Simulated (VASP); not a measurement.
# RbCl (Fm-3m) in VASP: settings compared, part 2 of 2

VASP 6.6.1.

## (3) Single point, LDA

Contents of INCAR:

```
  PREC = Accurate
  ENCUT = 500
  EDIFF = 1E-6
  ISMEAR = 0
  SIGMA = 0.01
  LREAL = False
  LASPH = True
  NELM = 120
  ALGO = Normal
  ISIF = 2
  LWAVE = False
  LCHARG = False
  GGA = CA
  NBANDS = 15
  GGA_COMPAT = False
```

Contents of KPOINTS:

```
Automatic mesh
0
Gamma
  7 7 7
```

Contents of POSCAR:

```
RbCl
1.0
    0.0000000000      3.2740000000      3.2740000000
    3.2740000000      0.0000000000      3.2740000000
    3.2740000000      3.2740000000      0.0000000000
Rb Cl
1 1
Direct
    0.0000000000      0.0000000000      0.0000000000
    0.5000000000      0.5000000000      0.5000000000
```

Potentials or basis: VASP PAW LDA potentials, release 64 (Rb_sv, Cl).

Launch:

```console
$ cat potpaw_LDA.64/Rb_sv/POTCAR potpaw_LDA.64/Cl/POTCAR > POTCAR
$ mpirun -np 1 vasp_std > vasp.out
```

OUTCAR:

```text
PREC = Accurate
   ENCUT = 500
   EDIFF = 1E-6
   ISMEAR = 0
   LREAL = False
   LASPH = True
   NELM = 120
   ISIF = 2
   GGA = CA

 ion  position               nearest neighbor table
   1  0.000  0.000  0.000-   2 3.27   2 3.27   2 3.27   2 3.27   2 3.27   2 3.27
   2  0.500  0.500  0.500-   1 3.27   1 3.27   1 3.27   1 3.27   1 3.27   1 3.27

  LATTYP: Found a face centered cubic cell.
 ALAT       =     6.5480000000

  Lattice vectors:

 A1 = (   0.0000000000,   3.2740000000,   3.2740000000)
 A2 = (   3.2740000000,   0.0000000000,   3.2740000000)
 A3 = (   3.2740000000,   3.2740000000,   0.0000000000)

Analysis of symmetry for initial positions (statically):
=====================================================================
 Subroutine PRICEL returns:
 Original cell was already a primitive cell.

 Routine SETGRP: Setting up the symmetry group for a
 face centered cubic supercell.

 Subroutine GETGRP returns: Found 48 space group operations
 (whereof 48 operations were pure point group operations)
 out of a pool of 48 trial point group operations.

The static configuration has the point symmetry O_h .

Analysis of symmetry for dynamics (positions and initial velocities):
[... 171 lines left out ...]
      8      -2.0869      2.00000
      9       2.5155      0.00000
     10       5.6319      0.00000
     11       5.6319      0.00000
     12       5.6319      0.00000
     13       6.6863      0.00000
     14       6.6863      0.00000
[... 329 lines left out ...]
      2     -13.9928      2.00000
      3     -10.1681      2.00000
      4     -10.1058      2.00000
      5      -9.9447      2.00000
      6      -2.5987      2.00000
      7      -2.3616      2.00000
      8      -2.3481      2.00000
      9       4.9621      0.00000
     10       5.6528      0.00000
     11       7.0051      0.00000
     12       7.1990      0.00000
     13       9.0284      0.00000
     14       9.1874      0.00000
     15      10.2009      0.00000

------------------------ aborting loop because EDIFF is reached ----------------------------------------

  FORCE on cell =-STRESS in cart. coord.  units (eV):
  Direction    XX          YY          ZZ          XY          YZ          ZX
  --------------------------------------------------------------------------------------
  -------------------------------------------------------------------------------------
  Total       -0.6105068     -0.6105068     -0.6105068      0.0000000      0.0000000      0.0000000
  in kB      -13.9359005    -13.9359005    -13.9359005      0.0000000      0.0000000      0.0000000
  external PRESSURE =     -13.9359005 kB  Pullay stress =       0.0000000 kB

 VOLUME and BASIS-vectors are now :
 -----------------------------------------------------------------------------
  energy-cutoff  :      500.00
  volume of cell :       70.19
      direct lattice vectors                 reciprocal lattice vectors
     0.000000000  3.274000000  3.274000000    -0.152718387  0.152718387  0.152718387
     3.274000000  0.000000000  3.274000000     0.152718387 -0.152718387  0.152718387
     3.274000000  3.274000000  0.000000000     0.152718387  0.152718387 -0.152718387

 POSITION                                       TOTAL-FORCE (eV/Angst)
 -----------------------------------------------------------------------------------
      0.00000      0.00000      0.00000         0.000000      0.000000     -0.000000
      3.27400      3.27400      3.27400        -0.000000     -0.000000      0.000000
 -----------------------------------------------------------------------------------
    total drift:                                0.000000      0.000000      0.000000

  FREE ENERGIE OF THE ION-ELECTRON SYSTEM (eV)
  ---------------------------------------------------
  free  energy   TOTEN  =        -7.2441336912 eV

  energy  without entropy=       -7.2441336912  energy(sigma->0) =       -7.24413369
```

OSZICAR:

```text
N       E                     dE             d eps       ncg     rms          rms(c)
DAV:   1     0.748214077948E+02    0.74821E+02   -0.65914E+03   600   0.899E+02
DAV:   2    -0.218744898506E+01   -0.77009E+02   -0.71910E+02   860   0.166E+02
DAV:   3    -0.742916071599E+01   -0.52417E+01   -0.52124E+01   768   0.427E+01
DAV:   4    -0.760347843758E+01   -0.17432E+00   -0.17428E+00   868   0.735E+00
DAV:   5    -0.760527173997E+01   -0.17933E-02   -0.17933E-02   805   0.719E-01    0.323E+00
DAV:   6    -0.727923776220E+01    0.32603E+00   -0.43515E-01   740   0.332E+00    0.245E+00
DAV:   7    -0.724507432419E+01    0.34163E-01   -0.73898E-02   810   0.153E+00    0.136E+00
DAV:   8    -0.724384814196E+01    0.12262E-02   -0.95631E-03   832   0.571E-01    0.153E-01
DAV:   9    -0.724403751140E+01   -0.18937E-03   -0.70730E-04   818   0.137E-01    0.821E-02
DAV:  10    -0.724412940276E+01   -0.91891E-04   -0.97791E-05   672   0.636E-02    0.667E-03
DAV:  11    -0.724413310478E+01   -0.37020E-05   -0.43916E-06   754   0.142E-02    0.507E-03
DAV:  12    -0.724413369123E+01   -0.58646E-06   -0.18020E-06   691   0.761E-03
   1 F= -.72441337E+01 E0= -.72441337E+01  d E =-.970815E-20
```

stdout:

```text
POSCAR found type information on POSCAR RbCl
 POSCAR found :  2 types and       2 ions
 scaLAPACK will be used
 LDA part: xc-table for (Slater(with rela. corr.)+CA(PZ))
 , standard interpolation
 POSCAR, INCAR and KPOINTS ok, starting setup
 FFT: planning ... GRIDC
 FFT: planning ... GRID_SOFT
 FFT: planning ... GRID
 WAVECAR not read
 entering main loop
```

It took 19 s on 1 thread of AMD EPYC 7R43 (Zen 3), shared host; peak memory 0.14 GiB.

Results:

| Quantity | Value |
| --- | --- |
| Free energy | -7.2441 eV |
| Pressure | -1.4 GPa |
| Band gap on the k mesh | 4.60 eV |

Caveat: an odd mesh through Γ misses points on the zone boundary, where band edges can lie.

## (4) Single point, r2SCAN+D3(BJ)

POSCAR is that of step 3.

Contents of INCAR.step1:

```
SYSTEM = RbCl
PREC = Accurate
ENCUT = 550
ISMEAR = 0
SIGMA = 0.05
LREAL = .FALSE.
LASPH = .TRUE.
NELM = 120
NBANDS = 15
GGA = PE
ALGO = Normal
EDIFF = 1E-5
LWAVE = .TRUE.
LCHARG = .FALSE.
GGA_COMPAT = .FALSE.
```

Contents of INCAR.step2:

```
SYSTEM = RbCl
PREC = Accurate
ENCUT = 550
EDIFF = 1E-6
ISMEAR = 0
SIGMA = 0.05
LREAL = .FALSE.
LASPH = .TRUE.
NELM = 120
ALGO = Normal
ISIF = 2
LWAVE = .FALSE.
LCHARG = .TRUE.
METAGGA = R2SCAN
LMIXTAU = .TRUE.
IVDW = 12
VDW_S6 = 1.0
VDW_S8 = 0.78981345
VDW_A1 = 0.49484001
VDW_A2 = 5.73083694
LELF = .TRUE.
LVHAR = .TRUE.
NBANDS = 15
ISTART = 1
GGA_COMPAT = .FALSE.
```

Contents of KPOINTS:

```
Automatic mesh
0
G
  7 7 7
  0 0 0
```

Potentials or basis: VASP PAW PBE potentials, release 64 (Rb_sv, Cl).

Launch:

```console
$ cat potpaw_PBE.64/Rb_sv/POTCAR potpaw_PBE.64/Cl/POTCAR > POTCAR
$ cp INCAR.step1 INCAR
$ mpirun -np 1 vasp_std > vasp.out
$ cp INCAR.step2 INCAR
$ mpirun -np 1 vasp_std > vasp.out
```

Wall time 1.9 min (1 thread of AMD EPYC 7R43 (Zen 3), shared host); peak memory 0.19 GiB.

It converged, with:

- Free energy: -24.5596 eV
- Pressure: 0.1 GPa
- Band gap on the k mesh: 5.65 eV
- Dispersion energy per atom: -0.089 eV

Levels at points of the mesh, in eV from the valence-band top:
```tsv
k point	band 4	band 5	band 6	band 7	band 8	band 9	band 10	band 11	band 12	band 13
(0.00, 0.00, 0.00)	-8.10	-8.10	0.00	0.00	0.00	5.65	8.62	8.62	8.62	9.80
```

Caveat: the PAW data sets were made with another functional, which shifts forces and pressure a little; an odd mesh through Γ misses points on the zone boundary, where band edges can lie.

## (5) Single point, PBE0, non-collinear spin, zero start, spin-orbit coupling

POSCAR is that of step 4.

Contents of INCAR.step1:

```
SYSTEM = RbCl
PREC = Accurate
ENCUT = 400
EDIFF = 1E-5
ISMEAR = 1
SIGMA = 0.005
LREAL = .FALSE.
LASPH = .TRUE.
NELM = 200
ALGO = Normal
ISIF = 2
LWAVE = .TRUE.
MAGMOM = 0 0 0 0 0 0
LORBIT = 11
LSORBIT = .TRUE.
GGA_COMPAT = .FALSE.
LORBMOM = .TRUE.
NBANDS = 28
GGA = PE
```

Contents of INCAR.step2:

```
SYSTEM = RbCl
PREC = Accurate
ENCUT = 400
EDIFF = 1E-6
ISMEAR = 1
SIGMA = 0.005
LREAL = .FALSE.
LASPH = .TRUE.
NELM = 200
ALGO = Normal
ISIF = 2
LWAVE = .FALSE.
LCHARG = .TRUE.
MAGMOM = 0 0 0 0 0 0
LORBIT = 11
LSORBIT = .TRUE.
GGA_COMPAT = .FALSE.
LORBMOM = .TRUE.
GGA = PE
LHFCALC = .TRUE.
AEXX = 0.25
PRECFOCK = Normal
LVHAR = .TRUE.
NBANDS = 28
ISTART = 1
```

Contents of KPOINTS:

```
regular mesh
0
G
  4 4 4
  0 0 0
```

Launch:

```console
$ cat potpaw_PBE.64/Rb_sv/POTCAR potpaw_PBE.64/Cl/POTCAR > POTCAR
$ cp INCAR.step1 INCAR
$ mpirun -np 1 vasp_ncl > vasp.out
$ cp INCAR.step2 INCAR
$ mpirun -np 1 vasp_ncl > vasp.out
```

Run time: 24 min. Hardware: 1 thread of Oxide Virtual Turin-like, shared host; peak memory 0.26 GiB.

The run converged. Its results:

```yaml
Free_energy: -8.2881 eV
Pressure: 0.8 GPa
Net_moment: 0.00 μB per cell
Valence_electrons_inside_the_program's_atomic_spheres: Rb 7.38; Cl 5.17
```

Moments on the atoms (μB; x, y, z):
```
Rb  0.00 0.00 0.00
Cl  0.00 0.00 0.00
```

Caveat: the k points lie up to 0.42 Å⁻¹ apart; the PAW data sets were made with another functional, which shifts forces and pressure a little.

## (6) Summary

```tsv
level	potentials or basis	spin	k mesh	cutoff (eV)	smearing	grid for exact exchange (PRECFOCK)	share of exact exchange	gap on the mesh (eV)	pressure (GPa)	moment (μB)
r2SCAN+D4	VASP PAW PBE potentials, release 64 (Rb_sv, Cl)	collinear	7 × 7 × 7	550	fermi-dirac 0.1 eV	-	-	5.65	0.4	0.00
LDA	VASP PAW LDA potentials, release 64 (Rb_sv, Cl)	off	7 × 7 × 7	500	gaussian 0.01 eV	-	-	4.60	-1.4	-
r2SCAN+D3(BJ)	VASP PAW PBE potentials, release 64 (Rb_sv, Cl)	off	7 × 7 × 7	550	gaussian 0.05 eV	-	-	5.65	0.1	-
PBE0	VASP PAW PBE potentials, release 64 (Rb_sv, Cl)	non-collinear, zero start, SOC	4 × 4 × 4	400	methfessel-paxton 0.005 eV	Normal	0.25	-	0.8	0.00
```

Alike in all rows: task single point; cell a = 4.630 Å, angles 60.0°, 2 atoms.

Caveats: some runs use coarse meshes; the PAW data sets were made with another functional, which shifts forces and pressure a little (at least some runs); an odd mesh through Γ misses points on the zone boundary, where band edges can lie (at least some runs).

Total energies depend on the potentials used, so only differences within one code and one set of settings carry meaning.
